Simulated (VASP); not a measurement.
# Se (P-3m1) in VASP: single point with PBEsol+D4

Aim: the single point of Se with PBEsol+D4.

All numbers are computed with VASP 6.6.1; they aren't measurements. Logs are shortened: lines on timing, memory, paths and dates and some standing lists are left out, and cuts for length are marked.

## Step 1: The cell of the first run

Symmetry: P-3m1, No. 164, trigonal system. The conventional cell has a = 4.013 Å, b = 4.013 Å, c = 6.353 Å, α = 90.00°, β = 90.00°, γ = 120.00°. Within 5.1 Å of Se (site symmetry 3m) lie 12 Se at 3.92 to 4.01 Å.

This isn't the form of Se at room conditions, which is trigonal, of chains.

## Step 2: Single point, PBEsol+D4

Contents of INCAR:

```
SYSTEM = Se
PREC = Accurate ; ENCUT = 500
EDIFF = 1E-6 ; ISMEAR = -1
SIGMA = 0.1 ; LREAL = .False.
LASPH = .True. ; NELM = 120
ALGO = Normal ; ISIF = 2
LWAVE = .False. ; LCHARG = .True.
GGA = PS ; IVDW = 13
LELF = .True. ; LVHAR = .True.
NBANDS = 13 ; GGA_COMPAT = .False.
```

Contents of KPOINTS:

```
regular mesh
0
Gamma
  6 6 4
  0 0 0
```

Contents of POSCAR:

```
Se
1.0
    4.0127960000      0.0000000000      0.0000000000
   -2.0063980000      3.4751830000      0.0000000000
    0.0000000000      0.0000000000      6.3533740000
Se
2
Direct
    0.3333333333      0.6666666667      0.0648980000
    0.6666666667      0.3333333333      0.5672760000
```

Potentials or basis: VASP PAW PBE potentials, release 64 (Se).

The run is started by

```console
> cat potpaw_PBE.64/Se/POTCAR > POTCAR
> mpirun -np 1 vasp_std > vasp.out
```

OUTCAR:

```text
SYSTEM = Se
   PREC = Accurate
   ENCUT = 500
   EDIFF = 1E-6
   ISMEAR = -1
   LREAL = .False.
   LASPH = .True.
   NELM = 120
   ISIF = 2
   GGA = PS
   IVDW = 13

 ion  position               nearest neighbor table
   1  0.333  0.667  0.065-
   2  0.667  0.333  0.567-

  LATTYP: Found a hexagonal cell.
 ALAT       =     4.0127960000
 C/A-ratio  =     1.5832785918

  Lattice vectors:

 A1 = (   4.0127960000,   0.0000000000,   0.0000000000)
 A2 = (  -2.0063980000,   3.4751830000,   0.0000000000)
 A3 = (   0.0000000000,   0.0000000000,   6.3533740000)

Analysis of symmetry for initial positions (statically):
=====================================================================
 Subroutine PRICEL returns:
 Original cell was already a primitive cell.

 Routine SETGRP: Setting up the symmetry group for a
 hexagonal supercell.

 Subroutine GETGRP returns: Found 12 space group operations
 (whereof  6 operations were pure point group operations)
 out of a pool of 24 trial point group operations.

The static configuration has the point symmetry C_3v.
 The point group associated with its full space group is D_3d.

Analysis of symmetry for dynamics (positions and initial velocities):
=====================================================================
 Subroutine PRICEL returns:
 Original cell was already a primitive cell.

 Routine SETGRP: Setting up the symmetry group for a
 hexagonal supercell.

 Subroutine GETGRP returns: Found 12 space group operations
 (whereof  6 operations were pure point group operations)
 out of a pool of 24 trial point group operations.

The dynamic configuration has the point symmetry C_3v.
 The point group associated with its full space group is D_3d.

 Subroutine INISYM returns: Found 12 space group operations
 (whereof  6 operations are pure point group operations),
 and found     1 'primitive' translations

----------------------------------------------------------------------------------------

                                     Primitive cell

  volume of cell :      88.5991

  direct lattice vectors                    reciprocal lattice vectors
     4.012796000  0.000000000  0.000000000     0.249202800  0.143877315  0.000000000
    -2.006398000  3.475183000  0.000000000     0.000000000  0.287754630  0.000000000
     0.000000000  0.000000000  6.353374000     0.000000000  0.000000000  0.157396684

  length of vectors
     4.012796000  4.012795761  6.353374000     0.287754613  0.287754630  0.157396684

  position of ions in fractional coordinates (direct lattice)
     0.333333333  0.666666667  0.064898000
     0.666666667  0.333333333  0.567276000

  ion indices of the primitive-cell ions
   primitive index   ion index
                 1           1
                 2           2

----------------------------------------------------------------------------------------

 KPOINTS: regular mesh

Automatic generation of k-mesh.
 Grid dimensions read from file:
 generate k-points for:    6    6    4

 Generating k-lattice:

  Cartesian coordinates                     Fractional coordinates (reciprocal lattice)
     0.041533800  0.023979553  0.000000000     0.166666667  0.000000000  0.000000000
     0.000000000  0.047959105  0.000000000     0.000000000  0.166666667  0.000000000
     0.000000000  0.000000000  0.039349171     0.000000000  0.000000000  0.250000000

  Length of vectors
     0.047959102  0.047959105  0.039349171

  Shift w.r.t. Gamma in fractional coordinates (k-lattice)
     0.000000000  0.000000000  0.000000000

 Subroutine IBZKPT returns following result:
 ===========================================

 Found     24 irreducible k-points:

 Following reciprocal coordinates:
            Coordinates               Weight
  0.000000  0.000000  0.000000      1.000000
  0.166667  0.000000  0.000000      6.000000
  0.333333 -0.000000  0.000000      6.000000
  0.500000  0.000000  0.000000      3.000000
  0.166667  0.166667  0.000000      6.000000
  0.333333  0.166667  0.000000     12.000000
[... 16 lines left out ...]
  0.333333  0.166667  0.500000     12.000000
  0.333333  0.333333  0.500000      2.000000
   k-points           NKPTS =     24   k-points in BZ     NKDIM =     24   number of bands    NBANDS=     13
   number of dos      NEDOS =    301   number of ions     NIONS =      2
   total plane-waves  NPLWV =  43200
   dimension x,y,z NGX =    30 NGY =   30 NGZ =   48
   dimension x,y,z NGXF=    60 NGYF=   60 NGZF=   96
   ions per type =               2
   NGX,Y,Z   is equivalent  to a cutoff of  12.43, 12.43, 12.56 a.u.
   NGXF,Y,Z  is equivalent  to a cutoff of  24.86, 24.86, 25.12 a.u.
 SYSTEM =  Se
   PREC   = accura    normal or accurate (medium, high low for compatibility)
   ISTART =      0    job   : 0-new  1-cont  2-samecut
   ICHARG =      2    charge: 1-file 2-atom 10-const
   ISPIN  =      1    spin polarized calculation?
   LNONCOLLINEAR =      F non collinear calculations
   LSORBIT =      F    spin-orbit coupling
   LASPH  =      T    aspherical Exc in radial PAW
   ENCUT  =  500.0 eV  36.75 Ry    6.06 a.u.   7.32  7.32 11.58*2*pi/ulx,y,z
   NELM   =    120;   NELMIN=  2; NELMDL= -5     # of ELM steps
   EDIFF  = 0.1E-05   stopping-criterion for ELM
   LREAL  =      F    real-space projection
   EDIFFG = 0.1E-04   stopping-criterion for IOM
   NSW    =      0    number of steps for IOM
   IBRION =     -1    ionic relax: 0-MD 1-quasi-New 2-CG
   NFREE  =      0    steps in history (QN), initial steepest desc. (CG)
   ISIF   =      2    stress and relaxation
   ISYM   =      2    0-nonsym 1-usesym 2-fastsym
   POTIM  = 0.5000    time-step for ionic-motion
   TEBEG  =    0.0;   TEEND  =   0.0 temperature during run
   PSTRESS=    0.0 pullay stress
   NELECT =      12.0000    total number of electrons
   NUPDOWN=      -1.0000    fix difference up-down
   EMIN   =  10.00;   EMAX   =-10.00  energy-range for DOS
   EFERMI =   0.00;   METHOD = LEGACY
   ISMEAR =    -1;   SIGMA  =   0.10  broadening in eV -4-tet -1-fermi 0-gaus
   EFERMI_NEDOS =   21; number of points for ismear=-14 and -15
   IALGO  =     38    algorithm
   IMIX   =      4    mixing-type and parameters
     AMIX     =   0.40;   BMIX     =  1.00
     AMIX_MAG =   1.60;   BMIX_MAG =  1.00
  volume/ion in A,a.u.               =      44.30       298.95
  Fermi-wavevector in a.u.,A,eV,Ry     =   0.840734  1.588758  9.617066  0.706834
  Thomas-Fermi vector in A             =   1.955165
   LORBIT       =      0    0 simple, 1 ext, 2 COOP (PROOUT), +10 PAW based schemes
   GGA     = PS    functional components
   LHFCALC =     F    Hartree Fock is set to
   AEXX    =    0.0000 exact exchange contribution
   IVDW    =    13    specifies the selected vdW correction
   LEPSILON=     F    determine dielectric tensor
   LRPA    =     F    only Hartree local field effects (RPA)
 non-spin polarized calculation
  energy-cutoff  :      500.00
  volume of cell :       88.60
 maximum number of plane-waves:      2280
 NGX is ok and might be reduce to    30

 number of electron      12.0000002 magnetization

 Free energy of the ion-electron system (eV)
  ---------------------------------------------------
  ext. energy  EPLUGINS =         0.00000000
  ---------------------------------------------------
  free energy    TOTEN  =        -3.34422749 eV

  energy without entropy =       -3.13871239  energy(sigma->0) =       -3.24146994

 E-fermi :  -1.4512     XC(G=0):  -7.4394

 val. band max:       -1.4577544724   @ k =   0.5000   0.0000   0.5000
 cond. band min:      -1.4400549098   @ k =   0.1667   0.0000   0.0000
 fundamental gap:      0.0176995626
 Fermi energy:        -1.4512087615

 k-point     1 :       0.0000    0.0000    0.0000
  band No.  band energies     occupation
      1     -13.4111      2.00000
      2     -12.8188      2.00000
      3      -3.6908      2.00000
      4      -1.1368      0.08262
      5      -1.1368      0.08262
      6      -0.7553      0.00190
      7      -0.7553      0.00190
      8      -0.6534      0.00069
      9       3.9847      0.00000
     10       5.4284      0.00000
     11       9.0062      0.00000
     12       9.0062      0.00000
     13       9.3793      0.00000

 k-point     2 :       0.1667    0.0000    0.0000
  band No.  band energies     occupation
      1     -13.3044      2.00000
      2     -12.7726      2.00000
      3      -3.4819      2.00000
      4      -1.8280      1.95483
      5      -1.4401      0.94429
      6      -1.3383      0.48871
      7      -0.8084      0.00323
      8      -0.7685      0.00217
      9       4.9232      0.00000
     10       6.1993      0.00000
     11       7.8343      0.00000
     12       8.4612      0.00000
     13       9.0923      0.00000

 k-point     3 :       0.3333   -0.0000    0.0000
  band No.  band energies     occupation
      1     -13.0553      2.00000
      2     -12.6988      2.00000
      3      -2.9406      2.00000
      4      -2.9257      2.00000
      5      -2.4138      1.99987
      6      -1.6609      1.78122
      7      -1.1434      0.08800
      8      -0.9571      0.01420
      9       5.7672      0.00000
     10       6.2041      0.00000
     11       6.7288      0.00000
     12       8.4314      0.00000
     13       9.0229      0.00000
[... 305 lines left out ...]
 k-point    23 :       0.3333    0.1667    0.5000
  band No.  band energies     occupation
      1     -12.7945      2.00000
      2     -12.7891      2.00000
      3      -3.3011      2.00000
      4      -3.2957      2.00000
      5      -2.0135      1.99280
      6      -1.9963      1.99145
      7      -1.2126      0.16840
      8      -1.2063      0.15894
      9       6.0388      0.00000
     10       6.0527      0.00000
     11       7.6096      0.00000
     12       7.6177      0.00000
     13       8.8989      0.00000

 k-point    24 :       0.3333    0.3333    0.5000
  band No.  band energies     occupation
      1     -12.7459      2.00000
      2     -12.7459      2.00000
      3      -3.1267      2.00000
      4      -3.1267      2.00000
      5      -2.5932      1.99998
      6      -2.5697      1.99997
      7      -1.1230      0.07236
      8      -1.1230      0.07236
      9       6.7582      0.00000
     10       6.7582      0.00000
     11       7.1391      0.00000
     12       7.1495      0.00000
     13       9.1442      0.00000

------------------------ aborting loop because EDIFF is reached ----------------------------------------

  DFT-D4 for vdW energy calculation

  Edisp (eV):   -0.23687

  FORCE on cell =-STRESS in cart. coord.  units (eV):
  Direction    XX          YY          ZZ          XY          YZ          ZX
  --------------------------------------------------------------------------------------
  -------------------------------------------------------------------------------------
  Total      -4.43930    -4.43930    -5.54668     0.00000     0.00000     0.00000
  in kB     -80.27788   -80.27787  -100.30315     0.00000     0.00000     0.00000
  external pressure =      -86.95 kB  Pullay stress =        0.00 kB

 VOLUME and BASIS-vectors are now :
 -----------------------------------------------------------------------------
  energy-cutoff  :      500.00
  volume of cell :       88.60
      direct lattice vectors                 reciprocal lattice vectors
     4.012796000  0.000000000  0.000000000     0.249202800  0.143877315  0.000000000
    -2.006398000  3.475183000  0.000000000     0.000000000  0.287754630  0.000000000
     0.000000000  0.000000000  6.353374000     0.000000000  0.000000000  0.157396684

 POSITION                                       TOTAL-FORCE (eV/Angst)
 -----------------------------------------------------------------------------------
     -0.00000      2.31679      0.41232        -0.000000      0.000000     -0.041675
      2.00640      1.15839      3.60412         0.000000     -0.000000      0.041675
 -----------------------------------------------------------------------------------
    total drift:                               -0.000000     -0.000000      0.000002

  FREE ENERGIE OF THE ION-ELECTRON SYSTEM (eV)
  ---------------------------------------------------
  free  energy   TOTEN  =        -3.5810982828 eV

  energy  without entropy=       -3.3755831736  energy(sigma->0) =       -3.47834073
```

It took 18 s on 1 thread of Intel Xeon 8481C, shared host; peak memory 0.19 GiB.

Results:

- Free energy: -3.5811 eV
- Pressure: -8.7 GPa
- Largest force: 0.042 eV/Å
- Band gap on the k mesh: zero (bands 6 and 7 overlap by 1.19 eV)
- Dispersion energy per atom: -0.118 eV

Forces on the atoms (eV/Å):
```
Se   0.000  0.000 -0.042
Se   0.000  0.000  0.042
```

Caveat: the cell stands under tension; the PAW data sets were made with another functional, which shifts forces and pressure a little.
